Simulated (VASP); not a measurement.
Input of a VASP 6.6.1 run:

The input INCAR:

```
PREC = Accurate
ENCUT = 600
EDIFF = 1E-6
ISMEAR = 0
SIGMA = 0.1
LREAL = False
LASPH = True
NELM = 100
ALGO = Fast
ISIF = 3
LWAVE = False
LCHARG = False
GGA = PE
IBRION = 2
NSW = 100
EDIFFG = -0.01
```

Contents of KPOINTS:

```
regular mesh
0
Gamma
  8 8 12
```

The input POSCAR:

```
Cd2SnO3
1.0
    2.8694566565     -5.4553331272      0.0000000000
    2.8694566565      5.4553331272      0.0000000000
    0.0000000000      0.0000000000      3.3525991577
Cd Sn O
2 1 3
Direct
    0.0000000000      0.5000000000      0.5000000000
    0.5000000000      0.0000000000      0.5000000000
    0.5000000000      0.5000000000      0.0000000000
    0.2940871710      0.7059128290      0.0000000000
    0.7059128290      0.2940871710      0.0000000000
    0.0000000000      0.0000000000      0.5000000000
```

Potentials or basis: VASP PAW PBE potentials, release 64 (Cd, Sn_d, O).

Launch:

```bash
$ cat potpaw_PBE.64/Cd/POTCAR potpaw_PBE.64/Sn_d/POTCAR potpaw_PBE.64/O/POTCAR > POTCAR
$ mpirun -np 1 vasp_std > vasp.out
```

**Question.** Predict the space group after relaxing (to 0.1 Å).

**Answer.** Cmmm (No. 65).

**Question.** Estimate the band gap on the k mesh.

**Answer.** Zero (bands 28 and 29 overlap by 0.43 eV).

**Question.** Estimate the relaxed cell.

**Answer.** a = 6.128 Å, b = 6.128 Å, c = 3.398 Å, α = 90.00°, β = 90.00°, γ = 124.30°.

**Question.** What does it give for the relaxed volume?

**Answer.** 17.57 Å³/atom.

Final structure:
```yaml
crystal:
  lattice:
    - [2.86290, -5.41803, 0.00000]
    - [2.86290, 5.41803, 0.00000]
    - [0.00000, 0.00000, 3.39799]
  atoms:
    - { symbol: Cd, position: [0.00000, 0.50000, 0.50000] }
    - { symbol: Cd, position: [0.50000, 0.00000, 0.50000] }
    - { symbol: Sn, position: [0.50000, 0.50000, 0.00000] }
    - { symbol: O, position: [0.29387, 0.70613, 0.00000] }
    - { symbol: O, position: [0.70613, 0.29387, 0.00000] }
    - { symbol: O, position: [0.00000, 0.00000, 0.50000] }
```

Caveat: semilocal functionals underestimate gaps, and a narrow one can read as zero; spin-orbit coupling is left out, which moves the levels of the heavy elements.

The PBE cell relaxation behind this (6 atoms in its input) took 75 min (wall time) on one MPI rank of virtual AMD Turin. The host was shared, so the time is rough.
